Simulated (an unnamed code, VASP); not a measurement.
# One calculation of HfB10, two programs

INCAR

```
SYSTEM = HfB10
ALGO     = Normal         ! electronic algorithm
EDIFF    = 1E-6           ! SCF threshold, eV
EDIFFG   = -0.04          ! ionic threshold
ENCUT    = 600            ! plane-wave cutoff, eV
GGA      = PE             ! functional
IBRION   = 2              ! ionic algorithm
ISIF     = 3              ! what is computed and relaxed
ISMEAR   = 0              ! smearing method
LASPH    = .True.         ! aspherical terms in the spheres
LCHARG   = .False.        ! write CHGCAR
LREAL    = .False.        ! projectors in reciprocal space
LWAVE    = .False.        ! write WAVECAR
NELM     = 100            ! most SCF steps
NSW      = 90             ! ionic steps
PREC     = Accurate       ! precision mode
SIGMA    = 0.1            ! smearing width, eV
```

Contents of KPOINTS:

```
k-points
0
Gamma
  4 4 4
  0 0 0
```

File POSCAR:

```
HfB10
1.0
    4.6283186800      0.0000000000      0.0000000000
    0.0000000000      4.6283186800      0.0000000000
    0.0000000000      0.0000000000      4.0101521700
Hf B
1 10
Direct
    0.0000000000      0.0000000000      0.0000000000
    0.2394786600      0.0000000000      0.6763340100
    0.7605213400      0.0000000000      0.6763340100
    0.0000000000      0.2394786600      0.6763340100
    0.0000000000      0.7605213400      0.6763340100
    0.7605213400      0.0000000000      0.3236659900
    0.2394786600      0.0000000000      0.3236659900
    0.0000000000      0.2394786600      0.3236659900
    0.0000000000      0.7605213400      0.3236659900
    0.5000000000      0.5000000000      0.3272686600
    0.5000000000      0.5000000000      0.6727313400
```

Input for the unnamed code:

```yaml
crystal:
  lattice:
    - [4.62831868, 0.0, 0.0]
    - [0.0, 4.62831868, 0.0]
    - [0.0, 0.0, 4.01015217]
  atoms:
    - { symbol: Hf, position: [0.0, 0.0, 0.0] }
    - { symbol: B, position: [0.23947866, 0.0, 0.67633401] }
    - { symbol: B, position: [0.76052134, 0.0, 0.67633401] }
    - { symbol: B, position: [0.0, 0.23947866, 0.67633401] }
    - { symbol: B, position: [0.0, 0.76052134, 0.67633401] }
    - { symbol: B, position: [0.76052134, 0.0, 0.32366599] }
    - { symbol: B, position: [0.23947866, 0.0, 0.32366599] }
    - { symbol: B, position: [0.0, 0.23947866, 0.32366599] }
    - { symbol: B, position: [0.0, 0.76052134, 0.32366599] }
    - { symbol: B, position: [0.5, 0.5, 0.32726866] }
    - { symbol: B, position: [0.5, 0.5, 0.67273134] }
basis:
  ecutwfc: 420
kpoints:
  mp_grid: { grid: [4, 4, 4] }
hamiltonian:
  xc: pbe
scf:
  occupations: { method: gaussian, width: 0.1 }
  lower_state_search: "off"
output:
  forces: true
  stress: true
  eigenvalues: true
relax:
  adjacent_minimum: "off"
  f_tol: 0.04
  max_steps: 70
  cell: { stress_tol: 0.4 }
```

Alike in both runs: task relaxation of cell and atoms; functional PBE; k mesh 4 × 4 × 4; occupations gaussian, width 0.1 eV; no spin polarisation.

|  | VASP | unnamed code |
| --- | --- | --- |
| version | VASP 6.6.1 | unnamed code |
| potentials or method | VASP PAW PBE potentials, release 64 (Hf_pv, B), cutoff 600 eV | scalar-relativistic, plane waves, PAW |
| valence electrons in the cell | 40 | 56 |

The unnamed code gave:

```
gap on the k mesh at the Fermi level, each at its own relaxed structure (eV) : none
relaxed volume (Å³/atom)                                                     : 9.54
relaxed cell length with the largest relative difference (Å)                 : 4.187
```

Q: Which values does VASP return?

A: gap on the k mesh at the Fermi level, each at its own relaxed structure (eV): none; relaxed volume (Å³/atom): 9.26; relaxed cell length with the largest relative difference (Å): 4.119.

A gap of «none» marks a metal or a gap that the smearing closes. VASP's potentials hold 40 valence electrons a cell and the unnamed code's 56, so a difference there can come from the potentials and not from the codes.

The k mesh is coarse, so the values compare programs but aren't converged. Spin-orbit coupling is off throughout. Noted on VASP's run: the volume moved by over 15 %.

Time and hardware:

- unnamed code: 88 s of wall time on 1 thread of an Arm Neoverse V1, started by `dft run input.yaml --threads 1 --pin off --max-ram 2560MiB --backend cpu --events-out ev --progress --plain --runs-dir out`.

Each time is that of a single run on a host shared with other jobs, which can slow it. The unnamed code's time covers its whole relaxation, of 17 steps. The unnamed code was a development build. These times show the scale of the cost.
